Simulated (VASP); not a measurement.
# PtS2 in VASP: single point with PBEsol+D3(BJ)

Aim: the single point of PtS2 with PBEsol+D3(BJ).

Everything below comes from runs of VASP 6.6.1. Logs are shortened: lines on timing, memory, paths and dates and some standing lists are left out, and cuts for length are marked.

## (1) The cell of the first run

The cell holds a slab with vacuum, 3 atoms: a = 3.510 Å, b = 3.510 Å, c = 24.300 Å, α = 90.00°, β = 90.00°, γ = 120.00°.

## (2) Single point, PBEsol+D3(BJ)

File INCAR:

```
PREC = Accurate
ENCUT = 400
EDIFF = 1E-6
ISMEAR = 0
SIGMA = 0.04
LREAL = False
LASPH = True
NELM = 120
ALGO = Normal
ISIF = 2
LWAVE = False
LCHARG = False
LDIPOL = True
IDIPOL = 3
DIPOL = 0.5 0.5 0.633
GGA = PS
IVDW = 12
NBANDS = 18
GGA_COMPAT = False
NELMDL = -8
```

File KPOINTS:

```
Automatic mesh
0
Gamma
  12 12 1
```

File POSCAR:

```
PtS2
1.0
    3.5095884499      0.0000000000      0.0000000000
   -1.7547942250      3.0393927544      0.0000000000
    0.0000000000      0.0000000000     24.3000000000
S Pt
2 1
Direct
    0.3333333333      0.6666666667      0.5820716324
    0.0000000000      0.0000000000      0.6832899763
    0.6666666667      0.3333333333      0.6326128720
```

Potentials or basis: VASP PAW PBE potentials, release 64 (S, Pt).

Launch:

```console
$ cat potpaw_PBE.64/S/POTCAR potpaw_PBE.64/Pt/POTCAR > POTCAR
$ mpirun -np 1 vasp_std > vasp.out
```

OUTCAR:

```text
PREC = Accurate
   ENCUT = 400
   EDIFF = 1E-6
   ISMEAR = 0
   LREAL = False
   LASPH = True
   NELM = 120
   ISIF = 2
   GGA = PS
   IVDW = 12
   NELMDL = -8
 IVDW          = 12

 ion  position               nearest neighbor table
   1  0.333  0.667  0.582-   3 2.37   3 2.37   3 2.37
   2  0.000  0.000  0.683-   3 2.37   3 2.37   3 2.37
   3  0.667  0.333  0.633-   1 2.37   1 2.37   1 2.37   2 2.37   2 2.37   2 2.37

  LATTYP: Found a hexagonal cell.
 ALAT       =     3.5095884499
 C/A-ratio  =     6.9238887542

  Lattice vectors:

 A1 = (   3.5095884499,   0.0000000000,   0.0000000000)
 A2 = (  -1.7547942250,   3.0393927544,   0.0000000000)
 A3 = (   0.0000000000,   0.0000000000,  24.3000000000)

Analysis of symmetry for initial positions (statically):
=====================================================================
 Subroutine PRICEL returns:
 Original cell was already a primitive cell.

 Routine SETGRP: Setting up the symmetry group for a
 hexagonal supercell.

 Subroutine GETGRP returns: Found  6 space group operations
 (whereof  6 operations were pure point group operations)
 out of a pool of 24 trial point group operations.

The static configuration has the point symmetry C_3v.

Analysis of symmetry for dynamics (positions and initial velocities):
=====================================================================
 Subroutine PRICEL returns:
 Original cell was already a primitive cell.

 Routine SETGRP: Setting up the symmetry group for a
 hexagonal supercell.

 Subroutine GETGRP returns: Found  6 space group operations
 (whereof  6 operations were pure point group operations)
 out of a pool of 24 trial point group operations.

The dynamic configuration has the point symmetry C_3v.

 Subroutine INISYM returns: Found  6 space group operations
 (whereof  6 operations are pure point group operations),
 and found     1 'primitive' translations

----------------------------------------------------------------------------------------

                                     Primitive cell

  volume of cell :     259.2085

  direct lattice vectors                    reciprocal lattice vectors
     3.509588450  0.000000000  0.000000000     0.284933694  0.164506545  0.000000000
    -1.754794225  3.039392754  0.000000000     0.000000000  0.329013089  0.000000000
     0.000000000  0.000000000 24.300000000     0.000000000  0.000000000  0.041152263

  length of vectors
     3.509588450  3.509588450 24.300000000     0.329013089  0.329013089  0.041152263

  position of ions in fractional coordinates (direct lattice)
     0.333333333  0.666666667  0.582071632
     0.000000000  0.000000000  0.683289976
     0.666666667  0.333333333  0.632612872
[... 83 lines left out ...]
   NELECT =      22.0000    total number of electrons
   NUPDOWN=      -1.0000    fix difference up-down
   EMIN   =  10.00;   EMAX   =-10.00  energy-range for DOS
   EFERMI =   0.00;   METHOD = LEGACY
   ISMEAR =     0;   SIGMA  =   0.04  broadening in eV -4-tet -1-fermi 0-gaus
   EFERMI_NEDOS =   21; number of points for ismear=-14 and -15
   IALGO  =     38    algorithm
   IMIX   =      4    mixing-type and parameters
     AMIX     =   0.40;   BMIX     =  1.00
     AMIX_MAG =   1.60;   BMIX_MAG =  1.00
  volume/ion in A,a.u.               =      86.40       583.08
  Fermi-wavevector in a.u.,A,eV,Ry     =   0.719448  1.359559  7.042446  0.517605
  Thomas-Fermi vector in A             =   1.808646
   LORBIT       =      0    0 simple, 1 ext, 2 COOP (PROOUT), +10 PAW based schemes
   GGA     = PS    functional components
   LHFCALC =     F    Hartree Fock is set to
   AEXX    =    0.0000 exact exchange contribution
   IVDW    =    12    specifies the selected vdW correction
   LEPSILON=     F    determine dielectric tensor
   LRPA    =     F    only Hartree local field effects (RPA)
 non-spin polarized calculation
 Gauss-broadening in eV      SIGMA  =   0.04
  energy-cutoff  :      400.00
  volume of cell :      259.21
 maximum number of plane-waves:      4736
 NGX is ok and might be reduce to    24
   NGX = 11   NGY = 11   NGZ = 79

 dipolmoment           0.000000      0.000000     -0.000105 electrons x Angstroem

 number of electron      21.9999998 magnetization

 dipolmoment           0.000000      0.000000      0.000027 electrons x Angstroem

 Free energy of the ion-electron system (eV)
  ---------------------------------------------------
  ext. energy  EPLUGINS =         0.00000000
  ---------------------------------------------------
  free energy    TOTEN  =       -16.93544020 eV

  energy without entropy =      -16.93544020  energy(sigma->0) =      -16.93544020

 E-fermi :  -3.5386     XC(G=0):  -2.7806

 val. band max:       -3.7662719591   @ k =   0.1667   0.1667   0.0000
 cond. band min:      -1.9301168365   @ k =   0.2500   0.0000   0.0000
 fundamental gap:      1.8361551226
 Fermi energy:        -3.5385937883

 k-point     1 :       0.0000    0.0000    0.0000
  band No.  band energies     occupation
      1     -18.0367      2.00000
      2     -15.6661      2.00000
      3      -9.5475      2.00000
      4      -9.5475      2.00000
      5      -9.2369      2.00000
      6      -6.7908      2.00000
[... 376 lines left out ...]
      5      -9.1810      2.00000
      6      -7.3445      2.00000
[... 10 lines left out ...]
     17       5.7178      0.00000
     18       5.8473      0.00000

------------------------ aborting loop because EDIFF is reached ----------------------------------------

 vacuum level on the upper side and lower side of the slab       (xc-potential included)        -0.111        -0.109

 Edisp (eV)   -0.61882

 E8    (eV) :    -0.4017

  FORCE on cell =-STRESS in cart. coord.  units (eV):
  Direction    XX          YY          ZZ          XY          YZ          ZX
  --------------------------------------------------------------------------------------
  -------------------------------------------------------------------------------------
  Total      -0.13179    -0.13179    -0.08337     0.00000     0.00000    -0.00000
  in kB      -0.81461    -0.81461    -0.51533     0.00000     0.00000    -0.00000
  external pressure =       -0.71 kB  Pullay stress =        0.00 kB

 VOLUME and BASIS-vectors are now :
 -----------------------------------------------------------------------------
  energy-cutoff  :      400.00
  volume of cell :      259.21
      direct lattice vectors                 reciprocal lattice vectors
     3.509588450  0.000000000  0.000000000     0.284933694  0.164506545  0.000000000
    -1.754794225  3.039392754  0.000000000     0.000000000  0.329013089  0.000000000
     0.000000000  0.000000000 24.300000000     0.000000000  0.000000000  0.041152263

 POSITION                                       TOTAL-FORCE (eV/Angst)
 -----------------------------------------------------------------------------------
     -0.00000      2.02626     14.14434         0.000000     -0.000000      0.006658
      0.00000      0.00000     16.60395        -0.000000      0.000000     -0.038307
      1.75479      1.01313     15.37249         0.000000      0.000000      0.031649
 -----------------------------------------------------------------------------------
    total drift:                                0.000000     -0.000000      0.000031

  FREE ENERGIE OF THE ION-ELECTRON SYSTEM (eV)
  ---------------------------------------------------
  free  energy   TOTEN  =       -17.5542586382 eV

  energy  without entropy=      -17.5542586382  energy(sigma->0) =      -17.55425864

 vacuum level on the upper side and lower side of the slab         2.546         2.549
```

stdout:

```text
POSCAR found type information on POSCAR S Pt
 POSCAR found :  2 types and       3 ions
 scaLAPACK will be used
 -----------------------------------------------------------------------------
|                                                                             |
|                                                                             |
|     You enforced a specific xc type in the INCAR file but a different       |
|     I HOPE YOU KNOW WHAT YOU ARE DOING!                                     |
|                                                                             |
 -----------------------------------------------------------------------------

 LDA part: xc-table for (Slater+PW92), standard interpolation
 POSCAR, INCAR and KPOINTS ok, starting setup
 FFT: planning ... GRIDC
 FFT: planning ... GRID_SOFT
 FFT: planning ... GRID
 WAVECAR not read
 entering main loop
```

Wall time 95 s (1 thread of Intel Xeon (Emerald Rapids), shared host); peak memory 0.31 GiB.

What came out:

- Free energy: -17.5543 eV
- Largest force: 0.038 eV/Å
- Band gap on the k mesh: 1.84 eV (least direct gap 2.00 eV)
- Dispersion energy per atom: -0.206 eV

Forces in eV/Å, atoms in the order of the input:
```
S    0.000  0.000  0.007
S    0.000  0.000 -0.038
Pt   0.000  0.000  0.032
```

Caveat: the PAW data sets were made with another functional, which shifts forces and pressure a little; spin-orbit coupling is left out, which moves the levels of the heavy elements.
